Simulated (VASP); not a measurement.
**GaP: single point with LDA**

GaP:

```xyz
2
Lattice="0.0000 2.6957 2.6957 2.6957 0.0000 2.6957 2.6957 2.6957 0.0000" Properties=species:S:1:pos:R:3 pbc="T T T"
Ga    0.0000    0.0000    0.0000
P     4.0435    4.0435    4.0435
```

- Program: VASP 6.6.1
- Task: single point
- Functional: LDA
- Potentials or basis: VASP PAW LDA potentials, release 64 (Ga_d, P)
- Cutoff: 500 eV
- k mesh: 8 × 8 × 8
- Occupations: gaussian, width 0.01 eV
- Spin: no spin polarisation
- Dipole correction: no
- Further INCAR settings: ALGO = Normal; EDIFF = 1e-06; NBANDS = 16

The pressure is 0.1 GPa. The band gap on the k mesh is 1.43 eV (least direct gap 1.91 eV).

Levels at points of the mesh, in eV from the valence-band top:
| k point | band 7 | band 8 | band 9 | band 10 | band 11 | band 12 |
| --- | --- | --- | --- | --- | --- | --- |
| (0.00, 0.00, 0.00) | 0.00 | 0.00 | 0.00 | 1.91 | 3.78 | 3.78 |
| (0.50, 0.00, 0.00) | -6.90 | -1.18 | -1.18 | 1.62 | 4.62 | 4.62 |
| (0.50, 0.50, 0.00) | -7.00 | -2.82 | -2.82 | 1.43 | 1.65 | 10.70 |

Wall time 17 s on 1 thread of Intel Xeon 8481C, on a shared host, peak memory 0.15 GiB.

A k mesh can miss the band edges.
